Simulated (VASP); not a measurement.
# Cd3SeS2 (P-3m1) in VASP: notebook

Cd3SeS2 is run at these levels: PBE; tasks: single point.

Program: VASP 6.6.1. These are calculated values, not measurements. Logs are shortened: lines on timing, memory, paths and dates and some standing lists are left out, and cuts for length are marked.

**1. The cell of the first run**

Symmetry: P-3m1, No. 164, trigonal system. Conventional cell: a = 3.983 Å, b = 3.983 Å, c = 9.572 Å, α = 90.00°, β = 90.00°, γ = 120.00°. Within 3.7 Å of Cd (site symmetry -3m) lie 6 S at 2.78 Å. Within 3.7 Å of Cd (site symmetry 3m) lie 3 S at 2.78 Å and 3 Se at 2.85 Å. Se (site symmetry -3m) has 6 Cd at 2.85 Å within 3.8 Å. S (site symmetry 3m) has 6 Cd at 2.78 Å within 3.7 Å.

The cell was generated, and may not be a known phase.

**2. Single point, PBE**

The input, INCAR:

```
ALGO     = Normal         # electronic algorithm
EDIFF    = 1E-6           # SCF threshold, eV
ENCUT    = 500            # plane-wave cutoff, eV
GGA      = PE             # functional
GGA_COMPAT= F            
ISIF     = 2              # what is computed and relaxed
ISMEAR   = 0              # smearing method
LASPH    = T              # aspherical terms in the spheres
LCHARG   = F              # write CHGCAR
LREAL    = F              # projectors in reciprocal space
LWAVE    = F              # write WAVECAR
NBANDS   = 36             # bands
NELM     = 120            # most SCF steps
PREC     = Accurate       # precision mode
SIGMA    = 0.15           # smearing width, eV
```

The input, KPOINTS:

```
k-points
0
Gamma
  3 3 2
```

The input, POSCAR:

```
Cd3SeS2
1.0
    3.9829420024      0.0000000000      0.0000000000
   -1.9914710012      3.4493289559      0.0000000000
    0.0000000000      0.0000000000      9.5718377716
Cd Se S
3 1 2
Direct
    0.0000000000      0.0000000000      0.5000000000
    0.3333333333      0.6666666667      0.1752569286
    0.6666666667      0.3333333333      0.8247430714
    0.0000000000      0.0000000000      0.0000000000
    0.3333333333      0.6666666667      0.6623047339
    0.6666666667      0.3333333333      0.3376952661
```

Potentials or basis: VASP PAW PBE potentials, release 64 (Cd, Se, S).

Command:

```
> cat potpaw_PBE.64/Cd/POTCAR potpaw_PBE.64/Se/POTCAR potpaw_PBE.64/S/POTCAR > POTCAR
> mpirun -np 1 vasp_std > vasp.out
```

OUTCAR:

```text
EDIFF = 1E-6
   ENCUT = 500
   GGA = PE
   ISIF = 2
   ISMEAR = 0
   LASPH = T
   LREAL = F
   NELM = 120
   PREC = Accurate

 ion  position               nearest neighbor table
   1  0.000  0.000  0.500-   5 2.78   6 2.78   6 2.78   5 2.78   6 2.78   5 2.78
   2  0.333  0.667  0.175-   6 2.78   6 2.78   6 2.78   4 2.85   4 2.85   4 2.85
   3  0.667  0.333  0.825-   5 2.78   5 2.78   5 2.78   4 2.85   4 2.85   4 2.85
   4  0.000  0.000  0.000-   2 2.85   3 2.85   3 2.85   2 2.85   3 2.85   2 2.85
   5  0.333  0.667  0.662-   1 2.78   1 2.78   1 2.78   3 2.78   3 2.78   3 2.78
   6  0.667  0.333  0.338-   1 2.78   1 2.78   1 2.78   2 2.78   2 2.78   2 2.78

  LATTYP: Found a hexagonal cell.
 ALAT       =     3.9829420024
 C/A-ratio  =     2.4032079216

  Lattice vectors:

 A1 = (   3.9829420024,   0.0000000000,   0.0000000000)
 A2 = (  -1.9914710012,   3.4493289559,   0.0000000000)
 A3 = (   0.0000000000,   0.0000000000,   9.5718377716)

Analysis of symmetry for initial positions (statically):
=====================================================================
 Subroutine PRICEL returns:
 Original cell was already a primitive cell.

 Routine SETGRP: Setting up the symmetry group for a
 hexagonal supercell.

 Subroutine GETGRP returns: Found 12 space group operations
 (whereof 12 operations were pure point group operations)
 out of a pool of 24 trial point group operations.

The static configuration has the point symmetry D_3d.

Analysis of symmetry for dynamics (positions and initial velocities):
=====================================================================
 Subroutine PRICEL returns:
 Original cell was already a primitive cell.

 Routine SETGRP: Setting up the symmetry group for a
 hexagonal supercell.

 Subroutine GETGRP returns: Found 12 space group operations
 (whereof 12 operations were pure point group operations)
 out of a pool of 24 trial point group operations.

The dynamic configuration has the point symmetry D_3d.

 Subroutine INISYM returns: Found 12 space group operations
 (whereof 12 operations are pure point group operations),
 and found     1 'primitive' translations

----------------------------------------------------------------------------------------

                                     Primitive cell

  volume of cell :     131.5025

  direct lattice vectors                    reciprocal lattice vectors
     3.982942002  0.000000000  0.000000000     0.251070691  0.144955731  0.000000000
    -1.991471001  3.449328956  0.000000000     0.000000000  0.289911462  0.000000000
     0.000000000  0.000000000  9.571837772     0.000000000  0.000000000  0.104473145

  length of vectors
     3.982942002  3.982942002  9.571837772     0.289911462  0.289911462  0.104473145

  position of ions in fractional coordinates (direct lattice)
     0.000000000  0.000000000  0.500000000
     0.333333333  0.666666667  0.175256929
     0.666666667  0.333333333  0.824743071
     0.000000000  0.000000000  0.000000000
     0.333333333  0.666666667  0.662304734
     0.666666667  0.333333333  0.337695266

  ion indices of the primitive-cell ions
   primitive index   ion index
                 1           1
                 2           2
                 3           3
                 4           4
                 5           5
                 6           6

----------------------------------------------------------------------------------------

 KPOINTS: k-points

Automatic generation of k-mesh.
 Grid dimensions read from file:
 generate k-points for:    3    3    2

 Generating k-lattice:

  Cartesian coordinates                     Fractional coordinates (reciprocal lattice)
     0.083690230  0.048318577  0.000000000     0.333333333 -0.000000000  0.000000000
     0.000000000  0.096637154  0.000000000     0.000000000  0.333333333  0.000000000
     0.000000000  0.000000000  0.052236573     0.000000000  0.000000000  0.500000000

  Length of vectors
     0.096637154  0.096637154  0.052236573

  Shift w.r.t. Gamma in fractional coordinates (k-lattice)
     0.000000000  0.000000000  0.000000000

 Subroutine IBZKPT returns following result:
 ===========================================

 Found      6 irreducible k-points:

 Following reciprocal coordinates:
            Coordinates               Weight
  0.000000  0.000000  0.000000      1.000000
  0.333333 -0.000000  0.000000      6.000000
  0.333333  0.333333  0.000000      2.000000
  0.000000  0.000000  0.500000      1.000000
  0.333333 -0.000000  0.500000      6.000000
  0.333333  0.333333  0.500000      2.000000
   k-points           NKPTS =      6   k-points in BZ     NKDIM =      6   number of bands    NBANDS=     36
   number of dos      NEDOS =    301   number of ions     NIONS =      6
   total plane-waves  NPLWV =  63000
   dimension x,y,z NGX =    30 NGY =   30 NGZ =   70
   dimension x,y,z NGXF=    60 NGYF=   60 NGZF=  140
   ions per type =               3   1   2
   NGX,Y,Z   is equivalent  to a cutoff of  12.52, 12.52, 12.16 a.u.
   NGXF,Y,Z  is equivalent  to a cutoff of  25.04, 25.04, 24.32 a.u.
 SYSTEM =  unknown system
   PREC   = accura    normal or accurate (medium, high low for compatibility)
   ISTART =      0    job   : 0-new  1-cont  2-samecut
   ICHARG =      2    charge: 1-file 2-atom 10-const
   ISPIN  =      1    spin polarized calculation?
   LNONCOLLINEAR =      F non collinear calculations
   LSORBIT =      F    spin-orbit coupling
   LASPH  =      T    aspherical Exc in radial PAW
   ENCUT  =  500.0 eV  36.75 Ry    6.06 a.u.   7.26  7.26 17.45*2*pi/ulx,y,z
   NELM   =    120;   NELMIN=  2; NELMDL= -5     # of ELM steps
   EDIFF  = 0.1E-05   stopping-criterion for ELM
   LREAL  =      F    real-space projection
   EDIFFG = 0.1E-04   stopping-criterion for IOM
   NSW    =      0    number of steps for IOM
   IBRION =     -1    ionic relax: 0-MD 1-quasi-New 2-CG
   NFREE  =      0    steps in history (QN), initial steepest desc. (CG)
   ISIF   =      2    stress and relaxation
   ISYM   =      2    0-nonsym 1-usesym 2-fastsym
   POTIM  = 0.5000    time-step for ionic-motion
   TEBEG  =    0.0;   TEEND  =   0.0 temperature during run
   PSTRESS=    0.0 pullay stress
   NELECT =      54.0000    total number of electrons
   NUPDOWN=      -1.0000    fix difference up-down
   EMIN   =  10.00;   EMAX   =-10.00  energy-range for DOS
   EFERMI =   0.00;   METHOD = LEGACY
   ISMEAR =     0;   SIGMA  =   0.15  broadening in eV -4-tet -1-fermi 0-gaus
   EFERMI_NEDOS =   21; number of points for ismear=-14 and -15
   IALGO  =     38    algorithm
   IMIX   =      4    mixing-type and parameters
     AMIX     =   0.40;   BMIX     =  1.00
     AMIX_MAG =   1.60;   BMIX_MAG =  1.00
  volume/ion in A,a.u.               =      21.92       147.90
  Fermi-wavevector in a.u.,A,eV,Ry     =   1.216825  2.299466 20.145643  1.480663
  Thomas-Fermi vector in A             =   2.352166
   LORBIT       =      0    0 simple, 1 ext, 2 COOP (PROOUT), +10 PAW based schemes
   GGA     = PE    functional components
   LHFCALC =     F    Hartree Fock is set to
   AEXX    =    0.0000 exact exchange contribution
   IVDW    =     0    specifies the selected vdW correction
   LEPSILON=     F    determine dielectric tensor
   LRPA    =     F    only Hartree local field effects (RPA)
 non-spin polarized calculation
 Gauss-broadening in eV      SIGMA  =   0.15
  energy-cutoff  :      500.00
  volume of cell :      131.50
 maximum number of plane-waves:      3365
 NGX is ok and might be reduce to    30
   NGX = 15   NGY = 15   NGZ = 35

 number of electron      53.9999998 magnetization

 Free energy of the ion-electron system (eV)
  ---------------------------------------------------
  ext. energy  EPLUGINS =         0.00000000
  ---------------------------------------------------
  free energy    TOTEN  =       -16.44797797 eV

  energy without entropy =      -16.44324378  energy(sigma->0) =      -16.44561088

 E-fermi :   2.9165     XC(G=0): -10.1600

 val. band max:        2.7227851383   @ k =   0.0000   0.0000   0.5000
 cond. band min:       3.0542426922   @ k =   0.0000   0.0000   0.0000
 fundamental gap:      0.3314575539
 Fermi energy:         2.9165028444

 k-point     1 :       0.0000    0.0000    0.0000
  band No.  band energies     occupation
      1     -10.1263      2.00000
      2      -9.4387      2.00000
      3      -9.3248      2.00000
      4      -5.4296      2.00000
      5      -5.4296      2.00000
      6      -5.3950      2.00000
[... 28 lines left out ...]
     35       8.9216      0.00000
     36       8.9986      0.00000

 k-point     2 :       0.3333   -0.0000    0.0000
  band No.  band energies     occupation
      1      -9.5035      2.00000
      2      -9.3076      2.00000
      3      -9.1620      2.00000
      4      -5.4268      2.00000
      5      -5.3884      2.00000
      6      -5.3343      2.00000
[... 28 lines left out ...]
     35       9.5511      0.00000
     36       9.9271      0.00000

 k-point     3 :       0.3333    0.3333    0.0000
  band No.  band energies     occupation
      1      -9.1853      2.00000
      2      -9.1387      2.00000
      3      -9.1387      2.00000
      4      -5.3577      2.00000
      5      -5.3250      2.00000
      6      -5.3250      2.00000
[... 28 lines left out ...]
     35      10.1988      0.00000
     36      10.1988      0.00000

 k-point     4 :       0.0000    0.0000    0.5000
  band No.  band energies     occupation
      1      -9.9360      2.00000
      2      -9.8749      2.00000
      3      -9.0579      2.00000
      4      -5.4777      2.00000
      5      -5.4777      2.00000
      6      -5.4135      2.00000
[... 28 lines left out ...]
     35      10.0201      0.00000
     36      10.4903      0.00000

 k-point     5 :       0.3333   -0.0000    0.5000
  band No.  band energies     occupation
      1      -9.4753      2.00000
      2      -9.3497      2.00000
      3      -9.1503      2.00000
      4      -5.4450      2.00000
      5      -5.3867      2.00000
      6      -5.3209      2.00000
[... 28 lines left out ...]
     35       9.3482      0.00000
     36       9.8514      0.00000

 k-point     6 :       0.3333    0.3333    0.5000
  band No.  band energies     occupation
      1      -9.1852      2.00000
      2      -9.1386      2.00000
      3      -9.1386      2.00000
      4      -5.3868      2.00000
      5      -5.3489      2.00000
      6      -5.3489      2.00000
[... 28 lines left out ...]
     35      10.0167      0.00000
     36      10.0329      0.00000

------------------------ aborting loop because EDIFF is reached ----------------------------------------

  FORCE on cell =-STRESS in cart. coord.  units (eV):
  Direction    XX          YY          ZZ          XY          YZ          ZX
  --------------------------------------------------------------------------------------
  -------------------------------------------------------------------------------------
  Total        0.2950921      0.2950921      0.2448075      0.0000000      0.0000000      0.0000000
  in kB        3.5952923      3.5952923      2.9826440      0.0000000      0.0000000      0.0000000
  external PRESSURE =       3.3910762 kB  Pullay stress =       0.0000000 kB

 VOLUME and BASIS-vectors are now :
 -----------------------------------------------------------------------------
  energy-cutoff  :      500.00
  volume of cell :      131.50
      direct lattice vectors                 reciprocal lattice vectors
     3.982942002  0.000000000  0.000000000     0.251070691  0.144955731  0.000000000
    -1.991471001  3.449328956  0.000000000     0.000000000  0.289911462  0.000000000
     0.000000000  0.000000000  9.571837772     0.000000000  0.000000000  0.104473145

 POSITION                                       TOTAL-FORCE (eV/Angst)
 -----------------------------------------------------------------------------------
      0.00000      0.00000      4.78592        -0.000000      0.000000      0.000000
     -0.00000      2.29955      1.67753         0.000000      0.000000      0.009778
      1.99147      1.14978      7.89431        -0.000000      0.000000     -0.009778
      0.00000      0.00000      0.00000        -0.000000      0.000000      0.000000
     -0.00000      2.29955      6.33947        -0.000000      0.000000     -0.006522
      1.99147      1.14978      3.23236         0.000000     -0.000000      0.006522
 -----------------------------------------------------------------------------------
    total drift:                                0.000000     -0.000000      0.000000

  FREE ENERGIE OF THE ION-ELECTRON SYSTEM (eV)
  ---------------------------------------------------
  free  energy   TOTEN  =       -16.4479779715 eV

  energy  without entropy=      -16.4432437825  energy(sigma->0) =      -16.44561088
```

Run time: 37 s. Hardware: 1 thread of Intel Xeon (Emerald Rapids), shared host; peak memory 0.25 GiB.

Results:

| Item | Value |
| --- | --- |
| Free energy | -16.4480 eV |
| Pressure | 0.3 GPa |
| Largest force | 0.010 eV/Å |
| Band gap on the k mesh | 0.33 eV (least direct gap 0.38 eV) |

Forces in eV/Å, atoms in the order of the input:
```
Cd   0.000  0.000  0.000
Cd   0.000  0.000  0.010
Cd   0.000  0.000 -0.010
Se   0.000  0.000  0.000
S    0.000  0.000 -0.007
S    0.000  0.000  0.007
```

Caveat: the k points lie up to 0.61 Å⁻¹ apart; semilocal functionals underestimate gaps, and a narrow one can read as zero. A k mesh can miss the band edges.

**3. Single point, PBE**

This run uses another cell than the first one, of 26.18 Å³/atom.

The input, INCAR:

```
PREC     = Accurate       # precision mode
ENCUT    = 500            # plane-wave cutoff, eV
EDIFF    = 1E-6           # SCF threshold, eV
ISMEAR   = 0              # smearing method
SIGMA    = 0.15           # smearing width, eV
LREAL    = False          # projectors in reciprocal space
LASPH    = True           # aspherical terms in the spheres
NELM     = 120            # most SCF steps
ALGO     = Normal         # electronic algorithm
ISIF     = 2              # what is computed and relaxed
LWAVE    = False          # write WAVECAR
LCHARG   = True           # write CHGCAR
GGA      = PE             # functional
LELF     = True           # ELF
LVHAR    = True         
NBANDS   = 36             # bands
GGA_COMPAT= False
```

The input, KPOINTS:

```
Automatic mesh
0
Gamma
  3 3 3
```

The input, POSCAR:

```
Cd3SeS2
1.0
    6.8365771832      0.0000000000      0.0000000000
   -3.4182885916      5.9206495156      0.0000000000
    0.0000000000      0.0000000000      3.8811019501
Cd Se S
3 1 2
Direct
    0.5000000000      0.0000000000      0.0000000000
    0.0000000000      0.5000000000      0.0000000000
    0.5000000000      0.5000000000      0.0000000000
    0.0000000000      0.0000000000      0.5000000000
    0.6666666667      0.3333333333      0.3813826118
    0.3333333333      0.6666666667      0.6186173882
```

Potentials or basis: VASP PAW PBE potentials, release 64 (Cd, Se, S).

Command:

```
> cat potpaw_PBE.64/Cd/POTCAR potpaw_PBE.64/Se/POTCAR potpaw_PBE.64/S/POTCAR > POTCAR
> mpirun -np 1 vasp_std > vasp.out
```

OUTCAR:

```text
PREC = Accurate
   ENCUT = 500
   EDIFF = 1E-6
   ISMEAR = 0
   LREAL = False
   LASPH = True
   NELM = 120
   ISIF = 2
   GGA = PE

 ion  position               nearest neighbor table
   1  0.500  0.000  0.000-   5 2.47   6 2.47   6 3.11   5 3.11   3 3.42   2 3.42   3 3.42   2 3.42

   2  0.000  0.500  0.000-   5 2.47   6 2.47   6 3.11   5 3.11   3 3.42   3 3.42   1 3.42   1 3.42

   3  0.500  0.500  0.000-   5 2.47   6 2.47   6 3.11   5 3.11   2 3.42   2 3.42   1 3.42   1 3.42

   4  0.000  0.000  0.500-
   5  0.667  0.333  0.381-   2 2.47   1 2.47   3 2.47   2 3.11   1 3.11   3 3.11
   6  0.333  0.667  0.619-   2 2.47   1 2.47   3 2.47   2 3.11   1 3.11   3 3.11

  LATTYP: Found a hexagonal cell.
 ALAT       =     6.8365771832
 C/A-ratio  =     0.5676966479

  Lattice vectors:

 A1 = (   6.8365771832,   0.0000000000,   0.0000000000)
 A2 = (  -3.4182885916,   5.9206495156,   0.0000000000)
 A3 = (   0.0000000000,   0.0000000000,   3.8811019501)

Analysis of symmetry for initial positions (statically):
=====================================================================
[... 166 lines left out ...]
 cond. band min:       2.8285929874   @ k =   0.3333  -0.0000   0.0000
 fundamental gap:      0.0386706988
 Fermi energy:         2.8135262201

 k-point     1 :       0.0000    0.0000    0.0000
  band No.  band energies     occupation
      1     -12.2251      2.00000
      2     -11.2992      2.00000
      3      -8.8241      2.00000
      4      -7.3706      2.00000
      5      -7.3706      2.00000
      6      -7.3407      2.00000
[... 262 lines left out ...]
     35       7.9547      0.00000
     36       7.9547      0.00000

------------------------ aborting loop because EDIFF is reached ----------------------------------------

  FORCE on cell =-STRESS in cart. coord.  units (eV):
  Direction    XX          YY          ZZ          XY          YZ          ZX
  --------------------------------------------------------------------------------------
  -------------------------------------------------------------------------------------
  Total        0.8050457      0.8050457      0.3648057     -0.0000000      0.0000000      0.0000000
  in kB        8.2104698      8.2104698      3.7205668     -0.0000000      0.0000000      0.0000000
  external PRESSURE =       6.7138354 kB  Pullay stress =       0.0000000 kB

 VOLUME and BASIS-vectors are now :
 -----------------------------------------------------------------------------
  energy-cutoff  :      500.00
  volume of cell :      157.10
      direct lattice vectors                 reciprocal lattice vectors
     6.836577183  0.000000000  0.000000000     0.146272027  0.084450194  0.000000000
    -3.418288592  5.920649516  0.000000000     0.000000000  0.168900388  0.000000000
     0.000000000  0.000000000  3.881101950     0.000000000  0.000000000  0.257658782

 POSITION                                       TOTAL-FORCE (eV/Angst)
 -----------------------------------------------------------------------------------
      3.41829      0.00000      0.00000        -0.000000      0.000000      0.000000
     -1.70914      2.96032      0.00000        -0.000000      0.000000      0.000000
      1.70914      2.96032      0.00000         0.000000      0.000000      0.000000
      0.00000      0.00000      1.94055        -0.000000      0.000000      0.000000
      3.41829      1.97355      1.48018        -0.000000      0.000000      0.067168
     -0.00000      3.94710      2.40092         0.000000     -0.000000     -0.067168
 -----------------------------------------------------------------------------------
    total drift:                               -0.000000      0.000000     -0.000000

  FREE ENERGIE OF THE ION-ELECTRON SYSTEM (eV)
  ---------------------------------------------------
  free  energy   TOTEN  =       -13.8679777146 eV

  energy  without entropy=      -13.8121183934  energy(sigma->0) =      -13.84004805
```

Run time: 29 s. Hardware: 1 thread of Intel Xeon 8481C, shared host; peak memory 0.26 GiB.

What came out:

```
Free energy            : -13.8680 eV
Pressure               : 0.7 GPa
Largest force          : 0.067 eV/Å
Band gap on the k mesh : zero (bands 27 and 28 overlap by 0.05 eV)
```

Forces in eV/Å, atoms in the order of the input:
```
Cd   0.000  0.000  0.000
Cd   0.000  0.000  0.000
Cd   0.000  0.000  0.000
Se   0.000  0.000  0.000
S    0.000  0.000  0.067
S    0.000  0.000 -0.067
```

Caveat: the k points lie up to 0.54 Å⁻¹ apart; semilocal functionals underestimate gaps, and a narrow one can read as zero.

The gap in the log of VASP goes by the Fermi energy; the results here count the filled bands.